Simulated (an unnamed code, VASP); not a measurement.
## LaTlO2: VASP beside the unnamed code

File INCAR:

```
ALGO = Normal
EDIFF = 1E-6
ENCUT = 520
GGA = PE
ISIF = 2
ISMEAR = 0
LASPH = T
LCHARG = F
LREAL = F
LWAVE = F
NBANDS = 46
NELM = 60
PREC = Accurate
SIGMA = 0.01
```

KPOINTS

```
k-points
0
Gamma
  6 6 6
```

POSCAR

```
LaTlO2
1.0
   -2.5136449169      2.5136449169      5.7712401664
    2.5136449169     -2.5136449169      5.7712401664
    2.5136449169      2.5136449169     -5.7712401664
Tl O La
2 4 2
Direct
    0.7500000000      0.2500000000      0.5000000000
    0.0000000000      0.0000000000      0.0000000000
    0.4520396072     -0.0479603928      0.5000000000
    0.7020396072      0.7020396072      0.0000000000
    0.0479603928      0.5479603928      0.5000000000
    0.2979603928      0.2979603928      0.0000000000
    0.2500000000      0.7500000000      0.5000000000
    0.5000000000      0.5000000000      0.0000000000
```

Input for the unnamed code:

```yaml
crystal:
  lattice:
    - [-2.5136449169, 2.5136449169, 5.7712401664]
    - [2.5136449169, -2.5136449169, 5.7712401664]
    - [2.5136449169, 2.5136449169, -5.7712401664]
  atoms:
    - { symbol: Tl, position: [0.75, 0.25, 0.5] }
    - { symbol: O, position: [0.4520396072, -0.0479603928, 0.5] }
    - { symbol: Tl, position: [0.0, 0.0, 0.0] }
    - { symbol: O, position: [0.7020396072, 0.7020396072, 0.0] }
    - { symbol: La, position: [0.25, 0.75, 0.5] }
    - { symbol: O, position: [0.0479603928, 0.5479603928, 0.5] }
    - { symbol: La, position: [0.5, 0.5, 0.0] }
    - { symbol: O, position: [0.2979603928, 0.2979603928, 0.0] }
kpoints:
  mp_grid: { grid: [6, 6, 6] }
hamiltonian:
  xc: pbe
scf:
  occupations: { method: fixed }
  n_extra_bands: 6
output:
  forces: true
  stress: true
  eigenvalues: true
```

Alike in both runs: task single point; functional PBE; k mesh 6 × 6 × 6; no spin polarisation.

|  | VASP | unnamed code |
| --- | --- | --- |
| version | VASP 6.6.1 | unnamed code |
| potentials or method | VASP PAW PBE potentials, release 64 (Tl_d, O, La) | plane waves, PAW |
| plane-wave cutoff (eV) | 520 | 420 |
| occupations | gaussian, width 0.01 eV | fixed |
| valence electrons in the cell | 72 | 72 |

|  | VASP | unnamed code | unnamed code less VASP |
| --- | --- | --- | --- |
| gap on the k mesh at the Fermi level (eV) | 0.86 | 0.85 | -0.011 |
| pressure (GPa) | 5.9 | 6.1 | +0.18 |
| rms of the force components (eV/Å) | 0.100 | 0.102 | +0.0017 |

Neither program's run includes spin-orbit coupling.

How long it took:

- unnamed code: 6 s of wall time on 2 threads of an Arm Neoverse V2, started by `dft run input.yaml --threads 2 --pin off --max-ram 3686MiB --backend cpu --events-out ev --progress --plain --runs-dir out`.

Each time is that of a single run on a host shared with other jobs, which can slow it. A time includes anything else that the run computed. The unnamed code was a development build. These times show the scale of the cost.
